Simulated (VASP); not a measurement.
# Si3GeO8 (P-4m2) in VASP: vibrations by perturbation theory with PBE

Aim: the vibrations by perturbation theory of Si3GeO8 with PBE.

Everything below comes from runs of VASP 6.6.1. Logs are shortened: lines on timing, memory, paths and dates and some standing lists are left out, and cuts for length are marked.

## Step 1: The cell of the first run

Symmetry: P-4m2, No. 115, tetragonal system. Conventional cell: a = 5.361 Å, b = 5.361 Å, c = 7.619 Å, α = 90.00°, β = 90.00°, γ = 90.00°. Within 2.2 Å of Si (site symmetry -4m2) lie 4 O at 1.62 Å. Within 2.1 Å of Si (site symmetry 2mm) lie 4 O at 1.61 to 1.62 Å. Within 2.3 Å of Ge (site symmetry -4m2) lie 4 O at 1.72 Å. O (site symmetry m) has 2 Si at 1.62 Å within 2.2 Å. O (site symmetry m) has 1 Si at 1.61 Å and 1 Ge at 1.72 Å within 2.1 Å.

## Step 2: Vibrations by perturbation theory, PBE

INCAR

```
SYSTEM = Si3GeO8
  PREC = Accurate
  ENCUT = 520
  EDIFF = 1E-8
  ISMEAR = 0
  SIGMA = 0.01
  LREAL = .False.
  LASPH = .True.
  NELM = 100
  ALGO = Normal
  ISIF = 2
  LWAVE = .False.
  LCHARG = .False.
  GGA = PE
  IBRION = 8
  NSW = 1
  LEPSILON = .True.
  KPAR = 4
```

KPOINTS

```
Automatic mesh
0
Gamma
  4 4 4
  0 0 0
```

POSCAR

```
Si3GeO8
1.0
    5.3605678653      0.0000000000      0.0000000000
    0.0000000000      5.3605678653      0.0000000000
    0.0000000000      0.0000000000      7.6191929445
Si Ge O
3 1 8
Direct
    0.0000000000      0.0000000000      0.0000000000
    0.5000000000      0.0000000000      0.2395340052
    0.0000000000      0.5000000000      0.7604659948
    0.5000000000      0.5000000000      0.5000000000
    0.7494874004      0.0000000000      0.1192444132
    0.2432486158      0.5000000000      0.6363496179
    0.5000000000      0.2432486158      0.3636503821
    0.0000000000      0.7494874004      0.8807555868
    0.5000000000      0.7567513842      0.3636503821
    0.0000000000      0.2505125996      0.8807555868
    0.2505125996      0.0000000000      0.1192444132
    0.7567513842      0.5000000000      0.6363496179
```

Potentials or basis: VASP PAW PBE potentials, release 64 (Si, Ge_d, O).

Command:

```console
$ cat potpaw_PBE.64/Si/POTCAR potpaw_PBE.64/Ge_d/POTCAR potpaw_PBE.64/O/POTCAR > POTCAR
$ mpirun -np 4 vasp_std > vasp.out
```

OUTCAR:

```text
SYSTEM = Si3GeO8
   PREC = Accurate
   ENCUT = 520
   EDIFF = 1E-8
   ISMEAR = 0
   LREAL = .False.
   LASPH = .True.
   NELM = 100
   ISIF = 2
   GGA = PE
   IBRION = 8
   NSW = 1
   LEPSILON = .True.

 ion  position               nearest neighbor table
   1  0.000  0.000  0.000-   5 1.62   8 1.62  10 1.62  11 1.62
   2  0.500  0.000  0.240-   7 1.61   9 1.61   5 1.62  11 1.62
   3  0.000  0.500  0.760-   6 1.61  12 1.61  10 1.62   8 1.62
   4  0.500  0.500  0.500-   6 1.72   7 1.72   9 1.72  12 1.72
   5  0.749  0.000  0.119-   2 1.62   1 1.62
   6  0.243  0.500  0.636-   3 1.61   4 1.72
   7  0.500  0.243  0.364-   2 1.61   4 1.72
   8  0.000  0.749  0.881-   3 1.62   1 1.62
   9  0.500  0.757  0.364-   2 1.61   4 1.72
  10  0.000  0.251  0.881-   3 1.62   1 1.62
  11  0.251  0.000  0.119-   2 1.62   1 1.62
  12  0.757  0.500  0.636-   3 1.61   4 1.72

  LATTYP: Found a simple tetragonal cell.
 ALAT       =     5.3605678653
[... 1262 lines left out ...]
 10X     2.373074    0.000000    0.000000   -1.456069    0.000000   -0.000000    2.285698    0.000000   -0.000000   -1.295274    0.000000   -0.000000    0.852867    0.972071   -1.534432    0.774231    0.902585   -1.509290    0.237567    0.000000    0.000000   -0.997836   -0.000000    0.000000    0.380801    0.000000    0.000000   -4.782157   -0.000000    0.000000    0.852867   -0.972071    1.534432    0.774231   -0.902585    1.509290
 10Y     0.000000   14.996308  -11.106481    0.000000    0.157264    1.695104    0.000000   14.985210  -11.146046    0.000000    0.168059    1.563544    1.499677    0.851502   -1.899311    1.396533    0.757161   -1.841425    0.000000   -0.659898   -0.763872    0.000000    8.606266    1.302497    0.000000    0.900155   -1.087706    0.000000  -42.370691   27.024433   -1.499677    0.851502   -1.899311   -1.396533    0.757161   -1.841425
 10Z     0.000000   -9.420949    9.921675    0.000000   -0.210931   -2.436969    0.000000   -9.557352   10.045262    0.000000   -0.228873   -2.376332   -1.899667   -1.534966    1.865133   -1.782897   -1.456142    1.877920    0.000000    0.721519    1.090323    0.000000   -1.302201   -1.690794    0.000000   -1.041312    1.512394    0.000000   27.022314  -23.551664    1.899667   -1.534966    1.865133    1.782897   -1.456142    1.877920
 11X    14.996308   -0.000000   11.106481   14.985210   -0.000000   11.146046    0.157264   -0.000000   -1.695104    0.168059   -0.000000   -1.563544    8.606266   -0.000000   -1.302497   -0.659898   -0.000000    0.763872    0.757161    1.396533    1.841425    0.851502    1.499677    1.899311    0.757161   -1.396533    1.841425    0.851502   -1.499677    1.899311  -42.370691   -0.000000  -27.024433    0.900155   -0.000000    1.087706
 11Y     0.000000    2.373074    0.000000   -0.000000    2.285698   -0.000000   -0.000000   -1.456069   -0.000000   -0.000000   -1.295274   -0.000000    0.000000   -0.997836    0.000000    0.000000    0.237567    0.000000    0.902585    0.774231    1.509290    0.972071    0.852867    1.534432   -0.902585    0.774231   -1.509290   -0.972071    0.852867   -1.534432    0.000000   -4.782157    0.000000    0.000000    0.380801    0.000000
 11Z     9.420949    0.000000    9.921675    9.557352    0.000000   10.045262    0.210931    0.000000   -2.436969    0.228873    0.000000   -2.376332    1.302201    0.000000   -1.690794   -0.721519    0.000000    1.090323    1.456142    1.782897    1.877920    1.534966    1.899667    1.865133    1.456142   -1.782897    1.877920    1.534966   -1.899667    1.865133  -27.022314    0.000000  -23.551664    1.041312    0.000000    1.512394
 12X     0.146117    0.000000   -1.586596    0.206055    0.000000   -1.511744   15.382684    0.000000   12.576494   12.451633    0.000000   11.409814   -0.658484    0.000000    0.721045    8.616034    0.000000   -1.856903    0.467223    1.244017    1.448989    0.772604    1.395171    1.777599    0.467223   -1.244017    1.448989    0.772604   -1.395171    1.777599    0.901607    0.000000    1.037605  -39.525300    0.000000  -27.242891
 12Y    -0.000000   -1.390798    0.000000   -0.000000   -1.089314    0.000000    0.000000    1.925009    0.000000   -0.000000    0.962116    0.000000    0.000000    0.237099   -0.000000   -0.000000   -0.957219   -0.000000    0.445428    0.462945    0.816736    0.901371    0.754992    1.455507   -0.445428    0.462945   -0.816736   -0.901371    0.754992   -1.455507   -0.000000    0.378828   -0.000000   -0.000000   -2.501596    0.000000
 12Z     0.194005    0.000000   -2.387140    0.264305    0.000000   -2.390361   10.496268    0.000000   10.988826    9.497303    0.000000    9.391621   -0.765940    0.000000    1.087751    1.847720    0.000000   -2.099425    0.813536    1.448260    1.580201    1.503007    1.841187    1.875634    0.813536   -1.448260    1.580201    1.503007   -1.841187    1.875634    1.080423    0.000000    1.510148  -27.247170    0.000000  -23.013090

 Eigenvectors and eigenvalues of the dynamical matrix
   1 f  =   36.175493 THz   227.297325 2PiTHz 1206.684555 cm-1   149.609750 meV
   2 f  =   35.221519 THz   221.303331 2PiTHz 1174.863411 cm-1   145.664433 meV
   3 f  =   34.418708 THz   216.259123 2PiTHz 1148.084531 cm-1   142.344276 meV
   4 f  =   32.369649 THz   203.384506 2PiTHz 1079.735282 cm-1   133.870053 meV
   5 f  =   32.369649 THz   203.384506 2PiTHz 1079.735282 cm-1   133.870053 meV
   6 f  =   31.620398 THz   198.676818 2PiTHz 1054.742935 cm-1   130.771398 meV
[... 22 lines left out ...]
  29 f  =    0.021118 THz     0.132691 2PiTHz    0.704436 cm-1     0.087339 meV
  30 f  =    0.021118 THz     0.132691 2PiTHz    0.704436 cm-1     0.087339 meV
  31 f/i=    0.008581 THz     0.053918 2PiTHz    0.286241 cm-1     0.035489 meV
  32 f/i=    1.609762 THz    10.114435 2PiTHz   53.695893 cm-1     6.657439 meV
  33 f/i=    1.609762 THz    10.114435 2PiTHz   53.695893 cm-1     6.657439 meV
  34 f/i=    3.469417 THz    21.798989 2PiTHz  115.727290 cm-1    14.348349 meV
  35 f/i=    3.635943 THz    22.845301 2PiTHz  121.281987 cm-1    15.037043 meV
  36 f/i=    3.635943 THz    22.845301 2PiTHz  121.281987 cm-1    15.037043 meV

 MACROSCOPIC STATIC DIELECTRIC TENSOR IONIC CONTRIBUTION
 ------------------------------------------------------
           2.055748    -0.000000    -0.000000
          -0.000000     2.055748     0.000000
          -0.000000     0.000000     1.966366
 ------------------------------------------------------

 ELASTIC MODULI CONTR FROM IONIC RELAXATION (kBar)
 Direction    XX          YY          ZZ          XY          YZ          ZX
 --------------------------------------------------------------------------------
 XX        -622.3023    612.2833      0.9043     -0.0000     -0.0000     -0.0000
 YY         612.2833   -622.3023      0.9043      0.0000      0.0000      0.0000
 ZZ           0.9043      0.9043     -4.2174      0.0000      0.0000      0.0000
 XY          -0.0000      0.0000      0.0000    -20.8701      0.0000     -0.0000
 YZ          -0.0000      0.0000      0.0000     -0.0000   -624.2168     -0.0000
 ZX          -0.0000      0.0000      0.0000     -0.0000     -0.0000   -627.3780
 --------------------------------------------------------------------------------

 PIEZOELECTRIC TENSOR IONIC CONTR  for field in x, y, z        (C/m^2)
          XX          YY          ZZ          XY          YZ          ZX
  --------------------------------------------------------------------------------
  x    -0.00000     0.00000    -0.00000    -0.00000     0.00000     0.11789
  y     0.00000    -0.00000     0.00000     0.00000    -0.11753     0.00000
  z     0.07867    -0.07867    -0.00000     0.00000     0.00000     0.00000
```

It took 28 min on 4 MPI ranks of AMD EPYC 9R45 (Zen 5), shared host; peak memory 0.99 GiB.

Results:

- Electronic dielectric tensor (diagonal): 2.13
- Born charges (mean of the diagonal): Si +3.54, +3.55 (each value once); Ge +3.49; O -1.78, -1.75 (each value once) e
- Highest phonon frequency at Γ, LO-TO splitting left out: 1207 cm⁻¹
- Most unstable mode: 121i cm⁻¹

Phonon frequencies in cm⁻¹ (negative: imaginary):
| q point | frequencies |
| --- | --- |
| (0.000, 0.000, 0.000) | -121 -121 -116 -54 -54 0 1 1 172 228 228 236 273 273 285 292 322 323 330 376 376 473 545 585 585 669 734 734 1038 1038 1055 1080 1080 1148 1175 1207 |

Electronic dielectric tensor:
```
2.13 0.00 0.00
0.00 2.13 0.00
0.00 0.00 2.13
```

Born effective charge tensors (e):
atom 1, Si
```
3.55 0.00 0.00
0.00 3.55 0.00
0.00 0.00 3.51
```
atom 2, Si
```
3.46 0.00 0.00
0.00 3.63 0.00
0.00 0.00 3.55
```
atom 3, Si
```
3.63 0.00 0.00
0.00 3.46 0.00
0.00 0.00 3.55
```
atom 4, Ge
```
3.46 0.00 0.00
0.00 3.46 0.00
0.00 0.00 3.53
```
atom 5, O
```
-2.52  0.00  1.04
 0.00 -1.03  0.00
 1.12  0.00 -1.77
```
atom 6, O
```
-2.54  0.00  1.14
 0.00 -0.96  0.00
 1.05  0.00 -1.76
```
atom 7, O
```
-0.96  0.00  0.00
 0.00 -2.54 -1.14
 0.00 -1.05 -1.76
```
atom 8, O
```
-1.03  0.00  0.00
 0.00 -2.52 -1.04
 0.00 -1.12 -1.77
```
atom 9, O
```
-0.96  0.00  0.00
 0.00 -2.54  1.14
 0.00  1.05 -1.76
```
atom 10, O
```
-1.03  0.00  0.00
 0.00 -2.52  1.04
 0.00  1.12 -1.77
```
atom 11, O
```
-2.52  0.00 -1.04
 0.00 -1.03  0.00
-1.12  0.00 -1.77
```
atom 12, O
```
-2.54  0.00 -1.14
 0.00 -0.96  0.00
-1.05  0.00 -1.76
```

Caveat: some modes are imaginary.
